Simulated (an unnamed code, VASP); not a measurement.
## Si: VASP beside the unnamed code

The input INCAR:

```
SYSTEM = Si
  PREC = Accurate
  ENCUT = 520
  EDIFF = 1E-7
  ISMEAR = -1
  SIGMA = 0.05
  LREAL = .False.
  LASPH = .True.
  NELM = 100
  ALGO = Normal
  ISIF = 2
  LWAVE = .False.
  LCHARG = .False.
  GGA = PE
  NBANDS = 11
```

Contents of KPOINTS:

```
regular mesh
0
Gamma
  16 16 16
  0 0 0
```

Contents of POSCAR:

```
Si
1.0
   -2.2584784602      2.3763688286      1.2792359115
    2.2584784602     -2.3763688286      1.2792359115
    2.2584784602      2.3763688286     -1.2792359115
Si
2
Direct
    0.8070000000      0.5570000000      0.2500000000
    0.1930000000      0.4430000000      0.7500000000
```

Input for the unnamed code:

```yaml
crystal:
  lattice:
    - [-2.2584784602, 2.3763688286, 1.2792359115]
    - [2.2584784602, -2.3763688286, 1.2792359115]
    - [2.2584784602, 2.3763688286, -1.2792359115]
  atoms:
    - { symbol: Si, position: [0.807, 0.557, 0.25] }
    - { symbol: Si, position: [0.193, 0.443, 0.75] }
kpoints:
  mp_grid: { grid: [16, 16, 16] }
  band_path:
    path:
      - [0.0, 0.0, 0.0]
      - [0.5, -0.5, 0.5]
      - [0.4758105458, -0.4758105458, 0.5241894542]
      - [-0.4758105458, 0.4758105458, 0.4758105458]
      - [0.0, 0.0, 0.0]
      - [0.3224458646, 0.3224458646, -0.3224458646]
      - [0.6775541354, -0.3224458646, 0.3224458646]
      - [0.5, -0.5, 0.5]
      - [0.0, 0.0, 0.0]
    npoints: 5
scf:
  occupations: { method: fermi_dirac, width: 0.05 }
hamiltonian:
  xc: pbe
  pseudopotentials: { kind: all_electron, lapw: { basis_error: 0.0005 } }
output:
  forces: true
  stress: true
  eigenvalues: true
```

Change from the starting cell: volume scaled by 1.01.

Alike in both runs: task single point; functional PBE; k mesh 16 × 16 × 16; occupations fermi-dirac, width 0.05 eV; no spin polarisation.

|  | VASP | unnamed code |
| --- | --- | --- |
| version | VASP 6.6.1 | unnamed code |
| potentials or method | VASP PAW PBE potentials, release 64 (Si), cutoff 520 eV | all-electron LAPW, scalar-relativistic |

|  | VASP | unnamed code | unnamed code less VASP |
| --- | --- | --- | --- |
| pressure (GPa) | 14.0 | 14.0 | +0.07 |
| traceless stress, the component that is largest in VASP (GPa) | 1.52 | 1.51 | -0.002 |
| rms of the force components (eV/Å) | 0.005 | 0.003 | -0.0017 |

Atom by atom the forces differ by 0.002 eV/Å (rms over components). The unnamed code ran all-electron here, and VASP with PAW potentials.

Time and hardware:

- unnamed code: 59 s of wall time on 1 thread of an Arm Neoverse V1, started by `dft run input.yaml --threads 1 --pin off --max-ram 3072MiB --backend cpu --events-out ev --progress --plain --runs-dir out`.

Each run was timed once on a host shared with other jobs, which can slow it. A time includes anything else that the run computed. The unnamed code was a development build.
